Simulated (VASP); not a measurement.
Wanted: the native input for a VASP 6.6.1 run.

- Task: relaxation of cell and atoms
- Functional: PBE
- Potentials or basis: VASP PAW PBE potentials, release 64 (Sn_d, H)
- Cutoff: 500 eV
- k mesh: 3 × 3 × 2
- Occupations: gaussian, width 0.15 eV
- Spin: no spin polarisation
- Dipole correction: no
- Further INCAR settings: ALGO = Normal; EDIFF = 1e-07; IBRION = 2; EDIFFG = -0.08; NSW = 36; ISIF = 3

The structure of SnH2 lies in POSCAR:

```
SnH2
1.0
    4.2595863000      0.0000000000      0.0000000000
   -2.1297931500      3.6889099500      0.0000000000
    0.0000000000      0.0000000000      5.4006997600
Sn H
2 4
Direct
    0.3333333300      0.6666666700      0.4222781500
    0.6666666700      0.3333333300      0.4222781500
    0.5000000000      0.0000000000      0.2937412400
    0.0000000000      0.5000000000      0.2937412400
    0.5000000000      0.5000000000      0.2937412400
    0.0000000000      0.0000000000      0.6031956100
```

The cell was generated, and may not be a known phase.

The input as run:

INCAR

```
ALGO = Normal
EDIFF = 1E-7
EDIFFG = -0.08
ENCUT = 500
GGA = PE
GGA_COMPAT = False
IBRION = 2
ISIF = 3
ISMEAR = 0
LASPH = True
LCHARG = False
LREAL = False
LWAVE = False
NELM = 120
NELMIN = 4
NSW = 36
PREC = Accurate
SIGMA = 0.15
```

KPOINTS

```
k-points
0
Gamma
  3 3 2
```

Potentials or basis: VASP PAW PBE potentials, release 64 (Sn_d, H).

Launch:

```bash
$ cat potpaw_PBE.64/Sn_d/POTCAR potpaw_PBE.64/H/POTCAR > POTCAR
$ mpirun -np 1 vasp_std > vasp.out
```

It gave:

```
Relaxed volume                        : 20.85 Å³/atom
Relaxed cell                          : a = 5.227 Å, b = 5.227 Å, c = 5.287 Å, α = 90.00°, β = 90.00°, γ = 120.00°
Space group after relaxing (to 0.1 Å) : P6mm (No. 183)
Energy gained by relaxing             : 2577.1 meV/atom
Ionic steps                           : 14
Pressure after relaxing               : 0.1 GPa
Largest force after relaxing          : 0.058 eV/Å
Band gap on the k mesh                : 1.56 eV (least direct gap 2.27 eV)
```

Caveat: the k points lie up to 0.59 Å⁻¹ apart in the final cell; the volume moved by over 15 % at a fixed basis, so the end points are rough; spin-orbit coupling is left out, which moves the levels of the heavy elements; the relaxation stopped at a loose force limit of 0.08 eV/Å, so its end isn't a converged minimum.

It took 3.3 min on 1 thread of Intel Xeon 8481C, on a shared host, peak memory 0.19 GiB.
